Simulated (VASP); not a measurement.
Here is a VASP 6.6.1 calculation.

File POSCAR:

```
Si
1.0
    2.3059513772     -3.9491876709      0.0000000000
    2.3059513772      3.9491876709      0.0000000000
    0.0000000000      0.0000000000      3.7201312878
Si
4
Direct
    0.1511416932      0.8488583068      0.1364223725
    0.6511416932      0.3488583068      0.3635776275
    0.8488583068      0.1511416932      0.8635776275
    0.3488583068      0.6511416932      0.6364223725
```

Contents of INCAR.step1:

```
ALGO = Normal
EDIFF = 1E-4
ENCUT = 520
GGA = PE
ISMEAR = 0
LASPH = True
LCHARG = False
LREAL = False
LWAVE = True
NBANDS = 16
NELM = 60
PREC = Accurate
SIGMA = 0.1
```

File INCAR.step2:

```
ALGO = Normal
EDIFF = 1E-6
ENCUT = 520
ISIF = 2
ISMEAR = 0
ISTART = 1
LASPH = True
LCHARG = False
LMIXTAU = True
LREAL = False
LWAVE = False
METAGGA = R2SCAN
NBANDS = 16
NELM = 60
PREC = Accurate
SIGMA = 0.1
```

The input KPOINTS:

```
k-points
0
Gamma
  4 4 4
```

Potentials or basis: VASP PAW PBE potentials, release 64 (Si).

Launch:

```bash
$ cat potpaw_PBE.64/Si/POTCAR > POTCAR
$ cp INCAR.step1 INCAR
$ mpirun -np 1 vasp_std > vasp.out
$ cp INCAR.step2 INCAR
$ mpirun -np 1 vasp_std > vasp.out
```

(1) Estimate the band gap on the k mesh.

(2) Predict the largest force.

(3) Predict the pressure.

Results:

(1) zero (bands 8 and 9 overlap by 2.08 eV).

(2) 0.019 eV/Å.

(3) -0.2 GPa.

Caveat: the k points lie up to 0.42 Å⁻¹ apart, too coarse for converged energies and pressures of a metal; the PAW data sets were made with another functional, which shifts forces and pressure a little.

The r2SCAN single point behind this (4 atoms in its input) took 2.8 min on one MPI rank of AMD EPYC 7R13. The host was shared with other jobs, which can slow a run.
